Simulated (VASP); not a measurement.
A run of VASP 6.6.1 is set up as follows.

INCAR

```
ALGO = Normal
EDIFF = 1E-6
ENCUT = 520
GGA = PE
ISIF = 2
ISMEAR = 0
LASPH = True
LCHARG = False
LREAL = False
LWAVE = False
NBANDS = 36
NELM = 80
PREC = Accurate
SIGMA = 0.15
```

KPOINTS

```
k-points
0
Gamma
  10 10 10
```

Contents of POSCAR:

```
CoSi
1.0
    4.4308490675      0.0000000000      0.0000000000
    0.0000000000      4.4308490675      0.0000000000
    0.0000000000      0.0000000000      4.4308490675
Co Si
4 4
Direct
    0.1606552002      0.1606552002      0.1606552002
    0.3393447998      0.8393447998      0.6606552002
    0.6606552002      0.3393447998      0.8393447998
    0.8393447998      0.6606552002      0.3393447998
    0.8444813913      0.8444813913      0.8444813913
    0.6555186087      0.1555186087      0.3444813913
    0.3444813913      0.6555186087      0.1555186087
    0.1555186087      0.3444813913      0.6555186087
```

Potentials or basis: VASP PAW PBE potentials, release 64 (Co, Si).

Command:

```console
$ cat potpaw_PBE.64/Co/POTCAR potpaw_PBE.64/Si/POTCAR > POTCAR
$ mpirun -np 1 vasp_std > vasp.out
```

Task: What does it give for the band gap on the k mesh?

Result: Zero (bands 26 and 27 overlap by 0.22 eV).

Task: Estimate the pressure.

Result: 0.1 GPa.

Task: Predict the largest force.

Result: 1.061 eV/Å.

Forces in eV/Å, atoms in the order of the input:
```
Co  -0.612 -0.612 -0.612
Co   0.612  0.612 -0.612
Co  -0.612  0.612  0.612
Co   0.612 -0.612  0.612
Si  -0.094 -0.094 -0.094
Si   0.094  0.094 -0.094
Si  -0.094  0.094  0.094
Si   0.094 -0.094  0.094
```

Caveat: the cell differs from its parent crystal (atoms displaced along a vibrational mode); forces of over 1 eV/Å act on the atoms, so gaps and moduli don't describe the material at rest. Spin polarisation is off, so any magnetic state and its effect on volume and gap are missing.

Cost: the PBE single point behind this (8 atoms in its input) took 2 min of wall time on one MPI rank of Intel Xeon 6975P-C (Granite Rapids). The host was shared with other jobs, which can slow a run.
